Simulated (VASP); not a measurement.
A run of VASP 6.6.1:

The input INCAR:

```
PREC = Accurate ; ENCUT = 500
EDIFF = 1E-7 ; ISMEAR = 0
SIGMA = 0.1 ; LREAL = False
LASPH = True ; NELM = 120
ALGO = Normal ; ISIF = 3
LWAVE = False ; LCHARG = False
GGA = PE ; IBRION = 2
NSW = 90 ; EDIFFG = -0.04
GGA_COMPAT = False ; NELMIN = 4
```

KPOINTS

```
regular mesh
0
Gamma
  4 4 4
```

File POSCAR:

```
Si2Br
1.0
    0.0000000000      3.9836088500      3.9836088500
    3.9836088500      0.0000000000      3.9836088500
    3.9836088500      3.9836088500      0.0000000000
Si Br
4 2
Direct
    0.1250000000      0.1250000000      0.6250000000
    0.1250000000      0.6250000000      0.1250000000
    0.1250000000      0.1250000000      0.1250000000
    0.6250000000      0.1250000000      0.1250000000
    0.7500000000      0.7500000000      0.7500000000
    0.5000000000      0.5000000000      0.5000000000
```

Potentials or basis: VASP PAW PBE potentials, release 64 (Si, Br).

Command:

```console
$ cat potpaw_PBE.64/Si/POTCAR potpaw_PBE.64/Br/POTCAR > POTCAR
$ mpirun -np 1 vasp_std > vasp.out
```

Hardware: 1 thread of Intel(R) Xeon(R) Processor (Emerald Rapids) (shared host).

**Question.** Estimate the wall time of this run.

**Answer.** Wall time 62 s on 1 thread of Intel(R) Xeon(R) Processor (Emerald Rapids), with other jobs on the host, peak memory 0.26 GiB. Counts: scf iterations 31, k points 8, ion steps 3.
